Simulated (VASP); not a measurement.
# C2H2 in VASP: single point with PBE

Aim: the single point of C2H2 with PBE.

Program: VASP 6.6.1. These are calculated values, not measurements. Logs are shortened: lines on timing, memory, paths and dates and some standing lists are left out, and cuts for length are marked.

### Step 1. The cell of the first run

The cell holds a molecule in a box, 4 atoms: a = 12.000 Å, b = 12.500 Å, c = 13.000 Å, α = 90.00°, β = 90.00°, γ = 90.00°.

### Step 2. Single point, PBE

INCAR reads:

```
SYSTEM = HC
  PREC = Accurate
  ENCUT = 1000
  EDIFF = 1E-6
  ISMEAR = 0
  SIGMA = 0.01
  LREAL = .False.
  LASPH = .True.
  NELM = 120
  ALGO = Normal
  ISIF = 2
  LWAVE = .False.
  LCHARG = .False.
  GGA = PE
  NBANDS = 13
  GGA_COMPAT = .False.
  NELMDL = -8
```

KPOINTS reads:

```
Automatic mesh
0
Gamma
  1 1 1
  0 0 0
```

POSCAR reads:

```
HC
1.0
   12.0000000000      0.0000000000      0.0000000000
    0.0000000000     12.5000000000      0.0000000000
    0.0000000000      0.0000000000     13.0000000000
C H
2 2
Direct
    0.5000000000      0.5000000000      0.5463979933
    0.5000000000      0.5000000000      0.4536020067
    0.5000000000      0.5000000000      0.3712640089
    0.5000000000      0.5000000000      0.6287359911
```

Potentials or basis: VASP PAW PBE potentials, release 64 (C_h, H_h).

On the command line:

```
$ cat potpaw_PBE.64/C_h/POTCAR potpaw_PBE.64/H_h/POTCAR > POTCAR
$ mpirun -np 1 vasp_gam > vasp.out
```

OUTCAR:

```text
SYSTEM = HC
   PREC = Accurate
   ENCUT = 1000
   EDIFF = 1E-6
   ISMEAR = 0
   LREAL = .False.
   LASPH = .True.
   NELM = 120
   ISIF = 2
   GGA = PE
   NELMDL = -8

 ion  position               nearest neighbor table
   1  0.500  0.500  0.546-   4 1.07   2 1.21
   2  0.500  0.500  0.454-   3 1.07   1 1.21
   3  0.500  0.500  0.371-   2 1.07
   4  0.500  0.500  0.629-   1 1.07

  LATTYP: Found a simple orthorhombic cell.
 ALAT       =    12.0000000000
 B/A-ratio  =     1.0416666667
 C/A-ratio  =     1.0833333333

  Lattice vectors:

 A1 = (  12.0000000000,   0.0000000000,   0.0000000000)
 A2 = (   0.0000000000,  12.5000000000,   0.0000000000)
 A3 = (   0.0000000000,   0.0000000000,  13.0000000000)

Analysis of symmetry for initial positions (statically):
=====================================================================
 Subroutine PRICEL returns:
 Original cell was already a primitive cell.

 Routine SETGRP: Setting up the symmetry group for a
 simple orthorhombic supercell.

 Subroutine GETGRP returns: Found  8 space group operations
 (whereof  8 operations were pure point group operations)
 out of a pool of  8 trial point group operations.

The static configuration has the point symmetry D_2h.

Analysis of symmetry for dynamics (positions and initial velocities):
=====================================================================
 Subroutine PRICEL returns:
 Original cell was already a primitive cell.

 Routine SETGRP: Setting up the symmetry group for a
 simple orthorhombic supercell.

 Subroutine GETGRP returns: Found  8 space group operations
 (whereof  8 operations were pure point group operations)
 out of a pool of  8 trial point group operations.

The dynamic configuration has the point symmetry D_2h.

 Subroutine INISYM returns: Found  8 space group operations
 (whereof  8 operations are pure point group operations),
 and found     1 'primitive' translations

----------------------------------------------------------------------------------------

                                     Primitive cell

  volume of cell :    1950.0000

  direct lattice vectors                    reciprocal lattice vectors
    12.000000000  0.000000000  0.000000000     0.083333333  0.000000000  0.000000000
     0.000000000 12.500000000  0.000000000     0.000000000  0.080000000  0.000000000
[... 67 lines left out ...]
   EDIFFG = 0.1E-04   stopping-criterion for IOM
   NSW    =      0    number of steps for IOM
   IBRION =     -1    ionic relax: 0-MD 1-quasi-New 2-CG
   NFREE  =      0    steps in history (QN), initial steepest desc. (CG)
   ISIF   =      2    stress and relaxation
   ISYM   =      2    0-nonsym 1-usesym 2-fastsym
   POTIM  = 0.5000    time-step for ionic-motion
   TEBEG  =    0.0;   TEEND  =   0.0 temperature during run
   PSTRESS=    0.0 pullay stress
   NELECT =      10.0000    total number of electrons
   NUPDOWN=      -1.0000    fix difference up-down
   EMIN   =  10.00;   EMAX   =-10.00  energy-range for DOS
   EFERMI =   0.00;   METHOD = LEGACY
   ISMEAR =     0;   SIGMA  =   0.01  broadening in eV -4-tet -1-fermi 0-gaus
   EFERMI_NEDOS =   21; number of points for ismear=-14 and -15
   IALGO  =     38    algorithm
   IMIX   =      4    mixing-type and parameters
     AMIX     =   0.40;   BMIX     =  1.00
     AMIX_MAG =   1.60;   BMIX_MAG =  1.00
  volume/ion in A,a.u.               =     487.50      3289.81
  Fermi-wavevector in a.u.,A,eV,Ry     =   0.282312  0.533493  1.084388  0.079700
  Thomas-Fermi vector in A             =   1.132971
   LORBIT       =      0    0 simple, 1 ext, 2 COOP (PROOUT), +10 PAW based schemes
   GGA     = PE    functional components
   LHFCALC =     F    Hartree Fock is set to
   AEXX    =    0.0000 exact exchange contribution
   IVDW    =     0    specifies the selected vdW correction
   LEPSILON=     F    determine dielectric tensor
   LRPA    =     F    only Hartree local field effects (RPA)
 non-spin polarized calculation
 Gauss-broadening in eV      SIGMA  =   0.01
  energy-cutoff  :     1000.00
  volume of cell :     1950.00
 maximum number of plane-waves:     70048
 NGX is ok and might be reduce to   126

 number of electron      10.0000000 magnetization

 Free energy of the ion-electron system (eV)
  ---------------------------------------------------
  ext. energy  EPLUGINS =         0.00000000
  ---------------------------------------------------
  free energy    TOTEN  =       -22.98684536 eV

  energy without entropy =      -22.98684536  energy(sigma->0) =      -22.98684536

 E-fermi :  -6.9964     XC(G=0):  -0.4368

 val. band max:       -7.0829590091   @ k =   0.0000   0.0000   0.0000
 cond. band min:      -0.3358090814   @ k =   0.0000   0.0000   0.0000
 fundamental gap:      6.7471499277
 Fermi energy:        -6.9963941735

 k-point     1 :       0.0000    0.0000    0.0000
  band No.  band energies     occupation
      1     -18.4966      2.00000
      2     -13.9300      2.00000
      3     -12.0649      2.00000
      4      -7.0830      2.00000
      5      -7.0830      2.00000
      6      -0.3358      0.00000
      7      -0.3350      0.00000
      8      -0.2647      0.00000
      9       0.2526      0.00000
     10       0.6787      0.00000
     11       0.7204      0.00000
     12       0.7250      0.00000
     13       0.7910      0.00000

------------------------ aborting loop because EDIFF is reached ----------------------------------------

  FORCE on cell =-STRESS in cart. coord.  units (eV):
  Direction    XX          YY          ZZ          XY          YZ          ZX
  --------------------------------------------------------------------------------------
  -------------------------------------------------------------------------------------
  Total       -0.0217095     -0.0218592     -0.0719990      0.0000000      0.0000000      0.0000000
  in kB       -0.0178372     -0.0179601     -0.0591565      0.0000000      0.0000000      0.0000000
  external PRESSURE =      -0.0316513 kB  Pullay stress =       0.0000000 kB

 VOLUME and BASIS-vectors are now :
 -----------------------------------------------------------------------------
  energy-cutoff  :     1000.00
  volume of cell :     1950.00
      direct lattice vectors                 reciprocal lattice vectors
    12.000000000  0.000000000  0.000000000     0.083333333  0.000000000  0.000000000
     0.000000000 12.500000000  0.000000000     0.000000000  0.080000000  0.000000000
     0.000000000  0.000000000 13.000000000     0.000000000  0.000000000  0.076923077

 POSITION                                       TOTAL-FORCE (eV/Angst)
 -----------------------------------------------------------------------------------
      6.00000      6.25000      7.10317         0.000000     -0.000000      0.000931
      6.00000      6.25000      5.89683         0.000000      0.000000     -0.000931
      6.00000      6.25000      4.82643         0.000000      0.000000      0.014880
      6.00000      6.25000      8.17357         0.000000      0.000000     -0.014880
 -----------------------------------------------------------------------------------
    total drift:                                0.000000     -0.000000      0.000000

  FREE ENERGIE OF THE ION-ELECTRON SYSTEM (eV)
  ---------------------------------------------------
  free  energy   TOTEN  =       -22.9868453605 eV

  energy  without entropy=      -22.9868453605  energy(sigma->0) =      -22.98684536
```

stdout:

```text
POSCAR found type information on POSCAR C H
 POSCAR found :  2 types and       4 ions
 scaLAPACK will be used
 LDA part: xc-table for (Slater+PW92), standard interpolation
 POSCAR, INCAR and KPOINTS ok, starting setup
 FFT: planning ... GRIDC
 FFT: planning ... GRID_SOFT
 FFT: planning ... GRID
 WAVECAR not read
 entering main loop
```

It took 8.2 min on 1 thread of Intel Xeon Platinum 8259CL at 2.50GHz (Skylake/Cascade Lake), shared host; peak memory 3.2 GiB.

Results:

```yaml
Free_energy: -22.9868 eV
Largest_force: 0.015 eV/Å
Gap_between_the_frontier_levels: 6.75 eV
```

Forces in eV/Å, atoms in the order of the input:
```
C    0.000  0.000  0.001
C    0.000  0.000 -0.001
H    0.000  0.000  0.015
H    0.000  0.000 -0.015
```

Levels at points of the mesh, in eV from the valence-band top:
| k point | band 1 | band 2 | band 3 | band 4 | band 5 | band 6 | band 7 | band 8 | band 9 | band 10 |
| --- | --- | --- | --- | --- | --- | --- | --- | --- | --- | --- |
| (0.00, 0.00, 0.00) | -11.41 | -6.85 | -4.98 | 0.00 | 0.00 | 6.75 | 6.75 | 6.82 | 7.34 | 7.76 |
